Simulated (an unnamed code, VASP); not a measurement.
Zr in VASP and in the unnamed code

```xyz
3
Lattice="4.9717 0.0000 0.0000 -2.4859 4.3057 0.0000 0.0000 0.0000 3.1113" Properties=species:S:1:pos:R:3 pbc="T T T"
Zr    0.0000    0.0000    0.0000
Zr    0.0000    2.8704    1.5557
Zr    2.4859    1.4352    1.5557
```

Alike in both runs: functional PBEsol; k mesh 12 × 12 × 14; occupations gaussian, width 0.1 eV; no spin polarisation.

The unnamed code relaxed the structure, and its values are those at the end. VASP's run is a single point on that final structure, the one shown.

|  | VASP | unnamed code |
| --- | --- | --- |
| version | VASP 6.6.1 | unnamed code |
| potentials or method | VASP PAW PBE potentials, release 64 (Zr_sv) | scalar-relativistic, plane waves, PAW |
| plane-wave cutoff (eV) | 520 | 420 |
| valence electrons in the cell | 36 | 36 |

The unnamed code gave:

* gap on the k mesh at the Fermi level (eV): none
* pressure (GPa): 0.0

Problem. Which values does VASP return?

Solution. gap on the k mesh at the Fermi level (eV): none; pressure (GPa): 0.1.

VASP's potentials were made for PBE, not for PBEsol. A gap of «none» marks a metal or a gap that the smearing closes.

How long it took:

- unnamed code: 56 s of wall time on 1 thread of an Intel Xeon Platinum 8259CL (Skylake/Cascade Lake), started by `dft run input.yaml --threads 1 --pin off --max-ram 2560MiB --backend cpu --events-out ev --progress --plain --runs-dir out`.

Each time is that of a single run on a host shared with other jobs, which can slow it. The unnamed code's time covers its whole relaxation, of 4 steps. The unnamed code was a development build. These times show the scale of the cost.
